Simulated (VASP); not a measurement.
A run of VASP 6.6.1 is set up as follows.

Contents of INCAR:

```
SYSTEM = TiSi2
PREC = Accurate ; ENCUT = 520
EDIFF = 1E-7 ; ISMEAR = 0
SIGMA = 0.15 ; LREAL = .False.
LASPH = .True. ; NELM = 80
ALGO = Normal ; ISIF = 2
LWAVE = .False. ; LCHARG = .False.
GGA = PS ; NBANDS = 29
```

The input KPOINTS:

```
regular mesh
0
Gamma
  14 14 12
  0 0 0
```

The input POSCAR:

```
TiSi2
1.0
    1.7408525600     -6.2640570523      0.0000000000
    1.7408525600      6.2640570523      0.0000000000
    0.0000000000      0.0000000000      3.5200096160
Ti Si
2 4
Direct
    0.8975108623      0.1024891377      0.7500000000
    0.1024891377      0.8975108623      0.2500000000
    0.5599809709      0.4400190291      0.7500000000
    0.4400190291      0.5599809709      0.2500000000
    0.2497198722      0.7502801278      0.7500000000
    0.7502801278      0.2497198722      0.2500000000
```

Potentials or basis: VASP PAW PBE potentials, release 64 (Ti_sv, Si).

Launch:

```bash
$ cat potpaw_PBE.64/Ti_sv/POTCAR potpaw_PBE.64/Si/POTCAR > POTCAR
$ mpirun -np 1 vasp_std > vasp.out
```

Question: What does it give for the band gap on the k mesh?

Answer: Zero (bands 20 and 21 overlap by 1.03 eV).

Question: What does it give for the largest force?

Answer: 0.811 eV/Å.

Question: Predict the pressure.

Answer: 14.2 GPa.

Forces on the atoms (eV/Å):
```
Ti   0.000 -0.811  0.000
Ti   0.000  0.811  0.000
Si   0.000 -0.625  0.000
Si   0.000  0.625  0.000
Si   0.000  0.057  0.000
Si   0.000 -0.057  0.000
```

Caveat: the stress differs along the axes, from 9 to 23 GPa; the PAW data sets were made with another functional, which shifts forces and pressure a little.

Run time: the PBEsol single point behind this (6 atoms in its input) took 23 min on one MPI rank of Intel Xeon 8259CL. The host was shared, so the time is rough.
